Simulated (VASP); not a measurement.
A run of VASP 6.6.1 is set up as follows.

INCAR

```
PREC     = Accurate       # precision mode
ENCUT    = 520            # plane-wave cutoff, eV
EDIFF    = 1E-7           # SCF threshold, eV
ISMEAR   = -1             # smearing method
SIGMA    = 0.02           # smearing width, eV
LREAL    = Auto         
LASPH    = True           # aspherical terms in the spheres
NELM     = 100            # most SCF steps
ALGO     = Normal         # electronic algorithm
ISIF     = 2              # what is computed and relaxed
LWAVE    = False          # write WAVECAR
LCHARG   = False          # write CHGCAR
GGA      = PS             # functional
NBANDS   = 55             # bands
```

File KPOINTS:

```
regular mesh
0
Gamma
  2 2 1
```

POSCAR

```
Si16H6O
1.0
    7.6791800000      0.0000000000      0.0000000000
    3.8395900000      6.6503650000      0.0000000000
    0.0000000000      0.0000000000     18.4187650000
H Si O
6 16 1
Direct
    0.1666667000      0.1666667000      0.0542925000
    0.6666667000      0.1666667000      0.0542925000
    0.1666667000      0.6666667000      0.0542925000
    0.6666667000      0.6666667000      0.0542925000
    0.6906000527      0.2639605759      0.4320924587
    0.6731320765      0.4752877665      0.4360703600
    0.1666667000      0.1666667000      0.1357311000
    0.6666667000      0.1666667000      0.1357311000
    0.1666667000      0.6666667000      0.1357311000
    0.6666667000      0.6666667000      0.1357311000
   -0.1666663488      0.3322332652      0.1725887740
    0.3314850496      0.3356335976      0.1784345770
   -0.1657628846      0.8319296257      0.1762797053
    0.3373782778      0.8377659033      0.1853834254
   -0.1677772851      0.3112368154      0.2960646722
    0.2850437447      0.3223131850      0.3060976094
   -0.1810116347      0.8018580626      0.3014197556
    0.2728051586      0.8161825341      0.3202393895
   -0.0646147341      0.0031176721      0.3604244112
    0.4653423098     -0.0333393822      0.3044898239
   -0.0375483812      0.4883514297      0.3638177131
    0.4928206488      0.4606381497      0.3330857488
    0.5832028217      0.4148915507      0.4318780946
```

Potentials or basis: VASP PAW PBE potentials, release 64 (H, Si, O).

Launch:

```bash
$ cat potpaw_PBE.64/H/POTCAR potpaw_PBE.64/Si/POTCAR potpaw_PBE.64/O/POTCAR > POTCAR
$ mpirun -np 1 vasp_std > vasp.out
```

Task: Predict the largest force.

Result: 0.473 eV/Å.

Task: What does it give for the band gap on the k mesh?

Result: 0.58 eV (least direct gap 0.61 eV).

Forces in eV/Å, atoms in the order of the input:
```
H    0.069 -0.214 -0.142
H   -0.195 -0.031 -0.178
H    0.202  0.091 -0.137
H   -0.236  0.088 -0.170
H   -0.037 -0.054  0.009
H    0.059  0.082  0.029
Si   0.159  0.104  0.077
Si  -0.241 -0.142  0.054
Si   0.163  0.123  0.426
Si   0.108 -0.024  0.004
Si   0.003  0.002  0.003
Si   0.000  0.003  0.006
Si   0.002  0.002  0.004
Si  -0.010  0.004  0.021
Si  -0.001  0.001  0.001
Si   0.003 -0.003  0.009
Si  -0.001  0.001 -0.002
Si   0.003 -0.016 -0.002
Si  -0.007  0.003  0.012
Si  -0.007  0.002  0.006
Si   0.001 -0.002  0.003
Si  -0.033  0.012 -0.034
O   -0.003 -0.032  0.001
```

Caveat: the k points lie up to 0.47 Å⁻¹ apart; there is no dipole correction, which matters where the two faces differ; the PAW data sets were made with another functional, which shifts forces and pressure a little.

The PBEsol single point behind this (23 atoms in its input) took 5.5 min of wall time on one MPI rank of Intel Xeon 6975P-C (Granite Rapids). The host was shared with other jobs, which can slow a run.
